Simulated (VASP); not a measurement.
# Li8Nb8CuO24 (a cell with a defect) in VASP: further runs, part 2 of 2

VASP 6.6.1.

### Step 3. Single point, PBE

INCAR reads:

```
PREC = Accurate
ENCUT = 650
EDIFF = 1E-6
ISMEAR = -1
SIGMA = 0.01
LREAL = Auto
LASPH = T
NELM = 120
ALGO = Normal
ISIF = 2
LWAVE = F
LCHARG = F
GGA = PE
NELECT = 282.0
NBANDS = 168
GGA_COMPAT = F
ISYM = -1
```

KPOINTS reads:

```
explicit points
1
Reciprocal
  0.25000000   0.25000000   0.25000000 1
```

POSCAR reads:

```
Li8Nb8CuO24
1.0
    2.5949501400      1.4981951600      4.6722232500
   -5.1899002700      2.9963903200      9.3444465000
    0.0000000000     -5.9927806400      9.3444465000
Li Nb O Cu
8 8 24 1
Direct
    0.6643936824      0.3889021704      0.3738653611
    0.2459763832      0.0945111514      0.0844264051
    0.7339180855      0.3568813932      0.8575050188
    0.2347559024      0.1197959170      0.6069014872
    0.7339249280      0.8660543288      0.3566011691
    0.2259450161      0.6101710797      0.1163991289
    0.7120870098      0.8604915419      0.8715237804
    0.2297067191      0.6073210118      0.6055504971
    0.9939373690      0.5069033658      0.4996335881
    0.5512359150      0.2519413952      0.2472299299
    1.0216624913      0.5026177940      0.9970509937
    0.5047397447      0.2531860735      0.7460676789
    1.0150520410      0.9816202953      0.5271373667
    0.5050110392      0.7563190548      0.2473374679
    1.0034339174      1.0015017079      0.9967314374
    0.5204698324      0.7459442500      0.7540537165
    0.2891866855      0.3299331280      0.4408817346
    0.6561101157      0.4482714340      0.1429168256
    0.8870054572      0.1142418745      0.3326336553
    0.4014770126      0.0728048345      0.3914988316
    0.7935320327      0.1978550658      0.0679101871
    0.1672484932      0.4060333323      0.1822588369
    0.2858654257      0.3212214955      0.9437338886
    0.6441354591      0.4464387135      0.6376621299
    0.8962367929      0.1408966942      0.8178464073
    0.3945618549      0.0728388449      0.8856768819
    0.7809147434      0.1976135898      0.5670476429
    0.1461894760      0.3925952899      0.6926702880
    0.2862054459      0.8209157479      0.4492683407
    0.6376634395      0.9519853127      0.1395253564
    0.8912188662      0.6446101751      0.3192859201
    0.3768369338      0.5830613108      0.3918597524
    0.7813407269      0.6978704870      0.0711106067
    0.1501913931      0.8947426607      0.1892614353
    0.2807685868      0.8198328026      0.9478837209
    0.6400940333      0.9443299189      0.6469405512
    0.8976809107      0.6407216000      0.8198449920
    0.4044279491      0.5698929092      0.8847277935
    0.7771179373      0.6994730363      0.5711898655
    0.1387049636      0.8868940105      0.7051786119
    1.1572128912      0.2096224778      0.2513294924
```

Potentials or basis: VASP PAW PBE potentials, release 64 (Li_sv, Nb_sv, O, Cu).

On the command line:

```bash
cat potpaw_PBE.64/Li_sv/POTCAR potpaw_PBE.64/Nb_sv/POTCAR potpaw_PBE.64/O/POTCAR potpaw_PBE.64/Cu/POTCAR > POTCAR
mpirun -np 1 vasp_std > vasp.out
```

OUTCAR:

```text
PREC = Accurate
   ENCUT = 650
   EDIFF = 1E-6
   ISMEAR = -1
   LREAL = Auto
   LASPH = T
   NELM = 120
   ISIF = 2
   GGA = PE
   NELECT = 282.0
   ISYM = -1

 ion  position               nearest neighbor table
   1  0.664  0.389  0.374-  32 1.87  27 2.10  17 2.14  18 2.28  41 2.45
   2  0.246  0.095  0.084-  26 1.98  30 2.03  34 2.07  23 2.15  21 2.17  41 2.50
   3  0.734  0.357  0.858-  28 2.06  21 2.06  38 2.08  25 2.25
   4  0.235  0.120  0.607-  25 2.06  17 2.06  36 2.07  20 2.28
   5  0.734  0.866  0.357-  34 2.05  20 2.06  39 2.08
[... 388 lines left out ...]
  Total       -4.0325984     -3.0149445     -2.5868506     -0.4997018      2.1003831      1.9225682
  in kB      -14.8205160    -11.0804571     -9.5071358     -1.8364929      7.7192811      7.0657799
  external PRESSURE =     -11.8027030 kB  Pullay stress =       0.0000000 kB

 VOLUME and BASIS-vectors are now :
 -----------------------------------------------------------------------------
  energy-cutoff  :      650.00
  volume of cell :      435.95
      direct lattice vectors                 reciprocal lattice vectors
     2.594950140  1.498195160  4.672223250     0.192681930  0.111244964  0.071343623
    -5.189900270  2.996390320  9.344446500    -0.096340965  0.055622482  0.035671811
     0.000000000 -5.992780640  9.344446500     0.000000000 -0.111244964  0.035671811

 POSITION                                       TOTAL-FORCE (eV/Angst)
 -----------------------------------------------------------------------------------
     -0.29430     -0.07980     10.23184         0.119076     -0.082614      0.076207
      0.14779      0.14576      2.82133         0.002843      0.013882     -0.044755
      0.05230     -2.96993     14.77680        -0.010507      0.002712      0.004257
     -0.01255     -2.92636      7.88742         0.004403      0.000051     -0.001604
     -2.59024      1.55757     14.85410        -0.007785     -0.002614      0.009929
     -2.58041      1.46927      7.84506        -0.001786      0.000958      0.009511
[... 33 lines left out ...]
     -4.24296     -1.36069     15.52510         0.019234      0.005100      0.007068
     -0.67996     -0.64252      5.04187         0.138124      0.162445     -0.151909
 -----------------------------------------------------------------------------------
    total drift:                               -0.002191     -0.003701     -0.007324

  FREE ENERGIE OF THE ION-ELECTRON SYSTEM (eV)
  ---------------------------------------------------
  free  energy   TOTEN  =      -327.3771092238 eV

  energy  without entropy=     -327.3771092238  energy(sigma->0) =     -327.37710922
```

Run time: 5.1 min. Hardware: 1 thread of Intel Xeon 6975P-C (Granite Rapids), shared host; peak memory 0.91 GiB.

What came out:

* Free energy: -327.3771 eV
* Largest force: 0.262 eV/Å

Forces in eV/Å, atoms in the order of the input:
```
Li   0.119 -0.083  0.076
Li   0.003  0.014 -0.045
Li  -0.011  0.003  0.004
Li   0.004  0.000 -0.002
Li  -0.008 -0.003  0.010
Li  -0.002  0.001  0.010
Li  -0.012  0.002 -0.004
Li  -0.008 -0.003  0.005
Nb   0.003  0.013  0.041
Nb  -0.002 -0.012  0.063
Nb  -0.031 -0.006  0.039
Nb  -0.005  0.004  0.023
Nb  -0.024  0.014  0.034
Nb  -0.009 -0.015  0.016
Nb   0.000 -0.007  0.026
Nb  -0.017  0.007  0.023
O   -0.002 -0.004 -0.005
O    0.005 -0.016  0.004
O   -0.039 -0.089 -0.090
O    0.000 -0.009  0.013
O    0.002 -0.007 -0.001
O   -0.035  0.030  0.036
O   -0.010  0.003 -0.006
O    0.007 -0.001 -0.008
O   -0.013 -0.006 -0.006
O   -0.020  0.007 -0.009
O   -0.018  0.001 -0.017
O    0.000  0.009 -0.003
O    0.003  0.014 -0.009
O   -0.002  0.006 -0.006
O   -0.013 -0.008 -0.007
O   -0.007  0.006 -0.006
O    0.001 -0.002 -0.004
O    0.007  0.009 -0.017
O   -0.015  0.008 -0.007
O    0.014 -0.015 -0.004
O   -0.010 -0.020 -0.009
O   -0.018  0.001 -0.006
O    0.004 -0.013 -0.004
O    0.019  0.005  0.007
Cu   0.138  0.162 -0.152
```

Levels at points of the mesh, in eV from the Fermi level:
```tsv
k point	band 139	band 140	band 141	band 142	band 143	band 144
(0.25, 0.25, 0.25)	-1.21	-0.92	-0.26	1.93	1.97	2.11
```

Caveat: the cell carries a net charge on a neutralising background, which shifts energy and pressure; the cell is charged against a uniform background, so pressure and absolute levels hang on convention.
